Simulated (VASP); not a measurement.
Write the native input for VASP 6.6.1 that does the following.

```
Task                   : single point
Functional             : LDA
Potentials or basis    : VASP PAW LDA potentials, release 64 (Mg)
Cutoff                 : 520 eV
k mesh                 : 13 × 13 × 4
Occupations            : fermi-dirac, width 0.1 eV
Spin                   : no spin polarisation
Dipole correction      : no
Further INCAR settings : ALGO = Normal; EDIFF = 1e-07; NBANDS = 12
```

The structure of Mg lies in POSCAR:

```
Mg
1.0
    3.0478379578      0.0000000000      0.0000000000
   -1.5239189789      2.6395050981      0.0000000000
    0.0000000000      0.0000000000      9.9122909167
Mg
4
Direct
    0.0000000000      1.0000000000      0.0000000000
    1.0000000000      1.0000000000      0.5000000000
    0.3333333333      0.6666666667      0.2500000000
    0.6666666667      0.3333333333      0.7500000000
```

One way to write it, as run:

INCAR

```
PREC     = Accurate       # precision mode
ENCUT    = 520            # plane-wave cutoff, eV
EDIFF    = 1E-7           # SCF threshold, eV
ISMEAR   = -1             # smearing method
SIGMA    = 0.1            # smearing width, eV
LREAL    = F              # projectors in reciprocal space
LASPH    = T              # aspherical terms in the spheres
NELM     = 80             # most SCF steps
ALGO     = Normal         # electronic algorithm
ISIF     = 2              # what is computed and relaxed
LWAVE    = F              # write WAVECAR
LCHARG   = F              # write CHGCAR
GGA      = CA             # functional
NBANDS   = 12             # bands
```

KPOINTS

```
Automatic mesh
0
Gamma
  13 13 4
```

Potentials or basis: VASP PAW LDA potentials, release 64 (Mg).

The run is started by

```console
$ cat potpaw_LDA.64/Mg/POTCAR > POTCAR
$ mpirun -np 1 vasp_std > vasp.out
```

Results of the run:

* Pressure: 3.6 GPa
* Band gap on the k mesh: zero (bands 4 and 5 overlap by 2.48 eV)

Caveat: the cell stands under pressure.

Run time: 32 s on 1 thread of Intel Xeon 8481C (shared host), peak memory 0.2 GiB.
